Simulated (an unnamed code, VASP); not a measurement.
# One calculation of Zn5CdS6, two programs

```
Zn Cd S
1.0
     6.75848    0.00000    0.00000
    -3.37924    5.85302    0.00000
     0.00000    0.00000    6.38718
Zn Cd S
5 1 6
Direct
  0.66055 0.00000 0.99960
  0.33945 0.33945 0.99960
  0.00000 0.66055 0.99960
  0.66667 0.33333 0.50038
  0.33333 0.66667 0.50038
  0.00000 0.00000 0.50072
  0.64540 0.00000 0.36895
  0.35460 0.35460 0.36895
  0.00000 0.64540 0.36895
  0.00000 0.00000 0.90074
  0.66667 0.33333 0.87105
  0.33333 0.66667 0.87105
```

Alike in both runs: task relaxation of cell and atoms; functional PBE; k mesh 6 × 6 × 4; occupations gaussian, width 0.02 eV; no spin polarisation.

```csv
,VASP,unnamed code
version,VASP 6.6.1,unnamed code
potentials or method,"VASP PAW PBE potentials, release 64 (Zn, Cd, S)","scalar-relativistic, plane waves, PAW"
plane-wave cutoff (eV),600,420
valence electrons in the cell,108,116
```

VASP gave:

```
gap on the k mesh at the Fermi level, each at its own relaxed structure (eV)  : 1.82
relaxed volume (Å³/atom)                                                      : 21.13
relaxed length of the cell vector where the two differ most in proportion (Å) : 6.395
```

Task: Which values does the unnamed code return?

Result: gap on the k mesh at the Fermi level, each at its own relaxed structure (eV): 1.84; relaxed volume (Å³/atom): 21.06; relaxed length of the cell vector where the two differ most in proportion (Å): 6.387.

VASP's potentials hold 108 valence electrons a cell and the unnamed code's 116, so a difference there can come from the potentials and not from the codes.

Run times:

|  | VASP | unnamed code |
| --- | --- | --- |
| wall time | not given | 10 s |
| run on | 4 cores (one MPI rank each) | 4 threads |
| processor | virtual AMD Turin | AMD EPYC 9R45 (Zen 5) |
| launch command | `mpirun -np 4 vasp_std > vasp.out` | `dft run input.yaml --threads 4 --pin off --max-ram 8192MiB --backend cpu --events-out ev --progress --plain --runs-dir out` |

Each time is that of a single run on a shared host, so it is rough. The unnamed code's time covers its whole relaxation, of 2 steps. The unnamed code was a development build. These times show the scale of the cost.
